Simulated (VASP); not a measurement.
Here is a VASP 6.6.1 calculation.

File INCAR:

```
SYSTEM = LaSn7O15
PREC = Accurate
ENCUT = 520
EDIFF = 1E-6
ISMEAR = -1
SIGMA = 0.01
LREAL = .False.
LASPH = .True.
NELM = 200
ALGO = Normal
ISIF = 2
LWAVE = .False.
LCHARG = .True.
GGA = PE
LELF = .True.
LVHAR = .True.
NBANDS = 116
NELECT = 198.0
GGA_COMPAT = .False.
LMAXMIX = 6
```

The input KPOINTS:

```
Automatic mesh
0
Gamma
  1 1 1
  0 0 0
```

Contents of POSCAR:

```
LaSn7O15
1.0
    4.8274600320      4.8274600320      0.0000000000
   -4.8274600320      4.8274600320      0.0000000000
    0.0000000000      0.0000000000      6.4759066843
Sn O La
7 15 1
Direct
   -0.0159204858      0.5106125676      0.2300578313
    0.5152482877     -0.0101694010      0.2447815120
    0.0050112808      0.0069514670      0.0018918896
    0.5027623440      0.5042671151      0.0004772141
    0.0031951342      0.5121950383      0.7756757516
    0.5081363086     -0.0113432032      0.7573825374
    0.0055483923      0.0107955653      0.5018233421
    0.0060523976      0.8117959529      0.2551510561
    0.5557495904      0.2907430750      0.2186552863
   -0.0088715455      0.2063986717      0.2498224488
    0.5077421794      0.6900253962      0.2507915739
    0.3077562075      0.0013633110      0.0048523784
    0.8030689198      0.5351277716     -0.0064093808
    0.1964446958      0.4946017030      0.0107547897
    0.7075780309     -0.0315549822     -0.0022497014
    0.0152822380      0.8130698868      0.7482890672
    0.5351354631      0.2896236811      0.7837870332
   -0.0041717827      0.2078182797      0.7543394403
    0.4907261429      0.6894468088      0.7514507799
    0.3151082040      0.0401693808      0.4985779458
    0.1049401400      0.5039726545      0.4990959453
    0.7005845932     -0.0046165699      0.5039813972
    0.4406224516      0.4454128286      0.4973722760
```

Potentials or basis: VASP PAW PBE potentials, release 64 (Sn_d, O, La).

Launch:

```console
$ cat potpaw_PBE.64/Sn_d/POTCAR potpaw_PBE.64/O/POTCAR potpaw_PBE.64/La/POTCAR > POTCAR
$ mpirun -np 1 vasp_gam > vasp.out
```

Question: What does it give for the largest force?

Answer: 0.445 eV/Å.

Forces in eV/Å, atoms in the order of the input:
```
Sn  -0.103 -0.079  0.022
Sn  -0.128  0.033  0.103
Sn   0.079  0.033  0.001
Sn   0.053 -0.174  0.040
Sn  -0.105 -0.108  0.000
Sn  -0.136  0.078 -0.092
Sn  -0.049 -0.008 -0.013
O    0.051  0.062  0.020
O   -0.350  0.109  0.055
O   -0.077  0.043  0.039
O    0.183 -0.190 -0.074
O   -0.041 -0.087 -0.017
O    0.104  0.177  0.020
O    0.080  0.055 -0.016
O    0.445 -0.008  0.020
O    0.079  0.076  0.012
O   -0.305  0.129 -0.148
O   -0.048  0.034 -0.053
O    0.118 -0.201  0.034
O   -0.114  0.150  0.018
O    0.007 -0.085 -0.036
O   -0.003 -0.060 -0.018
La   0.260  0.021  0.083
```

Caveat: the k points lie up to 0.97 Å⁻¹ apart, too coarse for converged energies, forces and pressures; the cell carries a net charge on a neutralising background, which shifts energy and pressure.

Time and hardware: the PBE single point behind this (23 atoms in its input) took 1.9 min on one MPI rank of Intel Xeon 8481C. The host was shared with other jobs.
